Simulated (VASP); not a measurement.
# Co (P6_3/mmc) in VASP: further runs

Runs on Co. Level: PBEsol. Tasks: single point.

Program: VASP 6.6.1. These are calculated values, not measurements. Logs are shortened: lines on timing, memory, paths and dates and some standing lists are left out, and cuts for length are marked.

**1. The cell of the first run**

It takes space group P6_3/mmc (No. 194, hexagonal). The conventional cell has a = 2.458 Å, b = 2.458 Å, c = 3.966 Å, α = 90.00°, β = 90.00°, γ = 120.00°. Co (site symmetry -6m2) has 12 Co at 2.44 to 2.46 Å within 3.2 Å.

**2. Single point, PBEsol**

INCAR

```
  PREC = Accurate
  ENCUT = 520
  EDIFF = 1E-6
  ISMEAR = 0
  SIGMA = 0.05
  LREAL = False
  LASPH = True
  NELM = 100
  ALGO = Normal
  ISIF = 2
  LWAVE = False
  LCHARG = False
  GGA = PS
  NBANDS = 16
```

KPOINTS

```
regular mesh
0
Gamma
  20 20 10
```

POSCAR

```
Co
1.0
    2.4575622994      0.0000000000      0.0000000000
   -1.2287811497      2.1283113827      0.0000000000
    0.0000000000      0.0000000000      3.9663595200
Co
2
Direct
    0.3333333333      0.6666666667      0.7500000000
    0.6666666667      0.3333333333      0.2500000000
```

Potentials or basis: VASP PAW PBE potentials, release 64 (Co).

Launch:

```
cat potpaw_PBE.64/Co/POTCAR > POTCAR
mpirun -np 1 vasp_std > vasp.out
```

OUTCAR:

```text
PREC = Accurate
   ENCUT = 520
   EDIFF = 1E-6
   ISMEAR = 0
   LREAL = False
   LASPH = True
   NELM = 100
   ISIF = 2
   GGA = PS

 ion  position               nearest neighbor table
   1  0.333  0.667  0.750-   2 2.44   2 2.44   2 2.44   2 2.44   2 2.44   2 2.44
   2  0.667  0.333  0.250-   1 2.44   1 2.44   1 2.44   1 2.44   1 2.44   1 2.44

  LATTYP: Found a hexagonal cell.
 ALAT       =     2.4575622994
 C/A-ratio  =     1.6139405788

  Lattice vectors:

 A1 = (   2.4575622994,   0.0000000000,   0.0000000000)
 A2 = (  -1.2287811497,   2.1283113827,   0.0000000000)
 A3 = (   0.0000000000,   0.0000000000,   3.9663595200)

Analysis of symmetry for initial positions (statically):
=====================================================================
 Subroutine PRICEL returns:
 Original cell was already a primitive cell.

 Routine SETGRP: Setting up the symmetry group for a
 hexagonal supercell.

 Subroutine GETGRP returns: Found 24 space group operations
 (whereof 12 operations were pure point group operations)
 out of a pool of 24 trial point group operations.

The static configuration has the point symmetry D_3d.
 The point group associated with its full space group is D_6h.

Analysis of symmetry for dynamics (positions and initial velocities):
=====================================================================
 Subroutine PRICEL returns:
 Original cell was already a primitive cell.

 Routine SETGRP: Setting up the symmetry group for a
 hexagonal supercell.

 Subroutine GETGRP returns: Found 24 space group operations
 (whereof 12 operations were pure point group operations)
 out of a pool of 24 trial point group operations.

The dynamic configuration has the point symmetry D_3d.
 The point group associated with its full space group is D_6h.

 Subroutine INISYM returns: Found 24 space group operations
 (whereof 12 operations are pure point group operations),
 and found     1 'primitive' translations

----------------------------------------------------------------------------------------

                                     Primitive cell

  volume of cell :      20.7459

  direct lattice vectors                    reciprocal lattice vectors
     2.457562299  0.000000000  0.000000000     0.406907284  0.234928030  0.000000000
    -1.228781150  2.128311383  0.000000000     0.000000000  0.469856060  0.000000000
     0.000000000  0.000000000  3.966359520     0.000000000  0.000000000  0.252120363

  length of vectors
     2.457562299  2.457562299  3.966359520     0.469856060  0.469856060  0.252120363

  position of ions in fractional coordinates (direct lattice)
     0.333333333  0.666666667  0.750000000
     0.666666667  0.333333333  0.250000000

  ion indices of the primitive-cell ions
   primitive index   ion index
                 1           1
                 2           2

----------------------------------------------------------------------------------------

 KPOINTS: regular mesh

Automatic generation of k-mesh.
 Grid dimensions read from file:
 generate k-points for:   20   20   10

 Generating k-lattice:

  Cartesian coordinates                     Fractional coordinates (reciprocal lattice)
     0.020345364  0.011746401  0.000000000     0.050000000  0.000000000  0.000000000
     0.000000000  0.023492803  0.000000000     0.000000000  0.050000000  0.000000000
     0.000000000  0.000000000  0.025212036     0.000000000  0.000000000  0.100000000

  Length of vectors
     0.023492803  0.023492803  0.025212036

  Shift w.r.t. Gamma in fractional coordinates (k-lattice)
     0.000000000  0.000000000  0.000000000

 Subroutine IBZKPT returns following result:
 ===========================================

 Found    264 irreducible k-points:

 Following reciprocal coordinates:
            Coordinates               Weight
  0.000000  0.000000  0.000000      1.000000
  0.050000  0.000000  0.000000      6.000000
  0.100000  0.000000  0.000000      6.000000
  0.150000  0.000000  0.000000      6.000000
  0.200000  0.000000  0.000000      6.000000
  0.250000  0.000000  0.000000      6.000000
[... 16 lines left out ...]
  0.200000  0.100000  0.000000     12.000000
  0.250000  0.100000  0.000000     12.000000
 [... further k-points ...]
   k-points           NKPTS =    264   k-points in BZ     NKDIM =    264   number of bands    NBANDS=     16
   number of dos      NEDOS =    301   number of ions     NIONS =      2
   total plane-waves  NPLWV =   9720
   dimension x,y,z NGX =    18 NGY =   18 NGZ =   30
   dimension x,y,z NGXF=    36 NGYF=   36 NGZF=   60
   ions per type =               2
   NGX,Y,Z   is equivalent  to a cutoff of  12.18, 12.18, 12.57 a.u.
   NGXF,Y,Z  is equivalent  to a cutoff of  24.35, 24.35, 25.15 a.u.
 SYSTEM =  unknown system
   PREC   = accura    normal or accurate (medium, high low for compatibility)
   ISTART =      0    job   : 0-new  1-cont  2-samecut
   ICHARG =      2    charge: 1-file 2-atom 10-const
   ISPIN  =      1    spin polarized calculation?
   LNONCOLLINEAR =      F non collinear calculations
   LSORBIT =      F    spin-orbit coupling
   LASPH  =      T    aspherical Exc in radial PAW
   ENCUT  =  520.0 eV  38.22 Ry    6.18 a.u.   4.57  4.57  7.37*2*pi/ulx,y,z
   NELM   =    100;   NELMIN=  2; NELMDL= -5     # of ELM steps
   EDIFF  = 0.1E-05   stopping-criterion for ELM
   LREAL  =      F    real-space projection
   EDIFFG = 0.1E-04   stopping-criterion for IOM
   NSW    =      0    number of steps for IOM
   IBRION =     -1    ionic relax: 0-MD 1-quasi-New 2-CG
   NFREE  =      0    steps in history (QN), initial steepest desc. (CG)
   ISIF   =      2    stress and relaxation
   ISYM   =      2    0-nonsym 1-usesym 2-fastsym
   POTIM  = 0.5000    time-step for ionic-motion
   TEBEG  =    0.0;   TEEND  =   0.0 temperature during run
   PSTRESS=    0.0 pullay stress
   NELECT =      18.0000    total number of electrons
   NUPDOWN=      -1.0000    fix difference up-down
   EMIN   =  10.00;   EMAX   =-10.00  energy-range for DOS
   EFERMI =   0.00;   METHOD = LEGACY
   ISMEAR =     0;   SIGMA  =   0.05  broadening in eV -4-tet -1-fermi 0-gaus
   EFERMI_NEDOS =   21; number of points for ismear=-14 and -15
   IALGO  =     38    algorithm
   IMIX   =      4    mixing-type and parameters
     AMIX     =   0.40;   BMIX     =  1.00
     AMIX_MAG =   1.60;   BMIX_MAG =  1.00
  volume/ion in A,a.u.               =      10.37        70.00
  Fermi-wavevector in a.u.,A,eV,Ry     =   1.561427  2.950670 33.171751  2.438055
  Thomas-Fermi vector in A             =   2.664494
   LORBIT       =      0    0 simple, 1 ext, 2 COOP (PROOUT), +10 PAW based schemes
   GGA     = PS    functional components
   LHFCALC =     F    Hartree Fock is set to
   AEXX    =    0.0000 exact exchange contribution
   IVDW    =     0    specifies the selected vdW correction
   LEPSILON=     F    determine dielectric tensor
   LRPA    =     F    only Hartree local field effects (RPA)
 non-spin polarized calculation
 Gauss-broadening in eV      SIGMA  =   0.05
  energy-cutoff  :      520.00
  volume of cell :       20.75
 maximum number of plane-waves:       578
   NGX =  9   NGY =  9   NGZ = 15

 number of electron      17.9999974 magnetization

 Free energy of the ion-electron system (eV)
  ---------------------------------------------------
  ext. energy  EPLUGINS =         0.00000000
  ---------------------------------------------------
  free energy    TOTEN  =       -15.09233042 eV

  energy without entropy =      -15.08621975  energy(sigma->0) =      -15.08927508

 E-fermi :  10.6826     XC(G=0): -13.8652

 val. band max:       10.6825346080   @ k =   0.4500   0.0500   0.2000
 cond. band min:      10.6847512953   @ k =   0.4500  -0.0000   0.2000
 fundamental gap:      0.0022166874
 Fermi energy:        10.6826499060

 k-point     1 :       0.0000    0.0000    0.0000
  band No.  band energies     occupation
      1       1.4997      2.00000
      2       5.7724      2.00000
      3       8.7452      2.00000
      4       8.7857      2.00000
      5       8.7857      2.00000
      6       9.1494      2.00000
[... 8 lines left out ...]
     15      36.1364      0.00000
     16      36.1665      0.00000

 k-point     2 :       0.0500    0.0000    0.0000
  band No.  band energies     occupation
      1       1.5909      2.00000
      2       5.8317      2.00000
      3       8.6178      2.00000
      4       8.8316      2.00000
      5       8.8975      2.00000
      6       9.1245      2.00000
[... 8 lines left out ...]
     15      34.4622      0.00000
     16      34.9668      0.00000

 k-point     3 :       0.1000    0.0000    0.0000
  band No.  band energies     occupation
      1       1.8611      2.00000
      2       6.0002      2.00000
      3       8.4427      2.00000
      4       8.9664      2.00000
      5       8.9983      2.00000
      6       9.0924      2.00000
[... 8 lines left out ...]
     15      33.4128      0.00000
     16      33.4776      0.00000

 k-point     4 :       0.1500    0.0000    0.0000
  band No.  band energies     occupation
      1       2.3002      2.00000
      2       6.2472      2.00000
      3       8.2442      2.00000
      4       8.5313      2.00000
      5       8.9202      2.00000
      6       9.1820      2.00000
[... 8 lines left out ...]
     15      31.9241      0.00000
     16      32.9309      0.00000

 k-point     5 :       0.2000    0.0000    0.0000
  band No.  band energies     occupation
      1       2.8889      2.00000
      2       6.5107      2.00000
      3       8.0146      2.00000
      4       8.0565      2.00000
      5       8.8148      2.00000
      6       9.1493      2.00000
[... 8 lines left out ...]
     15      30.5409      0.00000
     16      32.3871      0.00000

 k-point     6 :       0.2500    0.0000    0.0000
  band No.  band energies     occupation
      1       3.5939      2.00000
      2       6.6914      2.00000
      3       7.5748      2.00000
      4       7.9368      2.00000
      5       8.7565      2.00000
      6       9.0045      2.00000
[... 8 lines left out ...]
     15      29.2867      0.00000
     16      31.3032      0.00000

 k-point     7 :       0.3000    0.0000    0.0000
  band No.  band energies     occupation
      1       4.3587      2.00000
      2       6.7122      2.00000
      3       7.2155      2.00000
      4       7.9202      2.00000
      5       8.7947      2.00000
      6       8.8690      2.00000
[... 8 lines left out ...]
     15      28.1869      0.00000
     16      29.4324      0.00000

 k-point     8 :       0.3500    0.0000    0.0000
  band No.  band energies     occupation
      1       5.0911      2.00000
      2       6.6157      2.00000
      3       6.9372      2.00000
      4       7.9881      2.00000
      5       8.7530      2.00000
      6       8.9189      2.00000
[... 8 lines left out ...]
     15      27.2724      0.00000
     16      27.6842      0.00000

 k-point     9 :       0.4000   -0.0000    0.0000
  band No.  band energies     occupation
      1       5.6707      2.00000
      2       6.4862      2.00000
      3       6.7394      2.00000
      4       8.1393      2.00000
      5       8.6645      2.00000
      6       8.8671      2.00000
[... 8 lines left out ...]
     15      26.0855      0.00000
     16      26.5794      0.00000
[... 172 lines left out ...]
 k-point    19 :       0.4000    0.0500    0.0000
  band No.  band energies     occupation
      1       5.9264      2.00000
      2       6.4596      2.00000
      3       6.6795      2.00000
      4       8.1796      2.00000
      5       8.6031      2.00000
      6       8.8384      2.00000
[... 8 lines left out ...]
     15      25.4106      0.00000
     16      25.5638      0.00000

 k-point    20 :       0.4500    0.0500    0.0000
  band No.  band energies     occupation
      1       6.1784      2.00000
      2       6.3487      2.00000
      3       6.6027      2.00000
      4       8.3329      2.00000
      5       8.5768      2.00000
      6       8.7899      2.00000
[... 8 lines left out ...]
     15      24.3122      0.00000
     16      25.1279      0.00000

 k-point    21 :       0.1000    0.1000    0.0000
  band No.  band energies     occupation
      1       2.5581      2.00000
      2       6.3864      2.00000
      3       8.1196      2.00000
      4       8.3087      2.00000
      5       8.9073      2.00000
      6       9.0984      2.00000
[... 8 lines left out ...]
     15      28.9831      0.00000
     16      35.0073      0.00000

 k-point    22 :       0.1500    0.1000    0.0000
  band No.  band energies     occupation
      1       3.1369      2.00000
      2       6.6415      2.00000
      3       7.8835      2.00000
      4       7.9160      2.00000
      5       8.8253      2.00000
      6       8.9342      2.00000
[... 8 lines left out ...]
     15      27.6478      0.00000
     16      33.2542      0.00000

 k-point    23 :       0.2000    0.1000    0.0000
  band No.  band energies     occupation
      1       3.8308      2.00000
      2       6.8307      2.00000
      3       7.5056      2.00000
      4       7.7608      2.00000
      5       8.7832      2.00000
      6       8.7897      2.00000
[... 8 lines left out ...]
     15      26.6452      0.00000
     16      31.3998      0.00000

 k-point    24 :       0.2500    0.1000    0.0000
  band No.  band energies     occupation
      1       4.5843      2.00000
      2       6.8575      2.00000
      3       7.1901      2.00000
      4       7.7223      2.00000
      5       8.6728      2.00000
      6       8.8245      2.00000
[... 8 lines left out ...]
     15      25.7644      0.00000
     16      29.5851      0.00000

 [... further k-points ...]
[... 5 lines left out ...]
  --------------------------------------------------------------------------------------
  -------------------------------------------------------------------------------------
  Total       -1.6037891     -1.6037891     -1.6928656      0.0000000      0.0000000      0.0000000
  in kB     -123.8585677   -123.8585677   -130.7378329      0.0000000      0.0000000      0.0000000
  external PRESSURE =    -126.1516561 kB  Pullay stress =       0.0000000 kB

 VOLUME and BASIS-vectors are now :
 -----------------------------------------------------------------------------
  energy-cutoff  :      520.00
  volume of cell :       20.75
      direct lattice vectors                 reciprocal lattice vectors
     2.457562299  0.000000000  0.000000000     0.406907284  0.234928030  0.000000000
    -1.228781150  2.128311383  0.000000000     0.000000000  0.469856060  0.000000000
     0.000000000  0.000000000  3.966359520     0.000000000  0.000000000  0.252120363

 POSITION                                       TOTAL-FORCE (eV/Angst)
 -----------------------------------------------------------------------------------
     -0.00000      1.41887      2.97477        -0.000000      0.000000      0.000000
      1.22878      0.70944      0.99159         0.000000     -0.000000      0.000000
 -----------------------------------------------------------------------------------
    total drift:                               -0.000000     -0.000000     -0.000000

  FREE ENERGIE OF THE ION-ELECTRON SYSTEM (eV)
  ---------------------------------------------------
  free  energy   TOTEN  =       -15.0923304157 eV

  energy  without entropy=      -15.0862197464  energy(sigma->0) =      -15.08927508
```

Run time: 38 s. Hardware: 1 thread of Intel Xeon Platinum 8488C (Sapphire Rapids), shared host; peak memory 0.19 GiB.

What came out:

```
Free energy            : -15.0923 eV
Pressure               : -12.6 GPa
Band gap on the k mesh : zero (band 9 reaches 11.03 eV, above the bottom of band 10 at 9.50 eV)
```

Stress tensor (GPa, compression positive):
```
-12.39   0.00   0.00
  0.00 -12.39   0.00
  0.00   0.00 -13.07
```

Caveat: the PAW data sets were made with another functional, which shifts forces and pressure a little; the run has no spin polarisation.

[end of part 1 of 2]
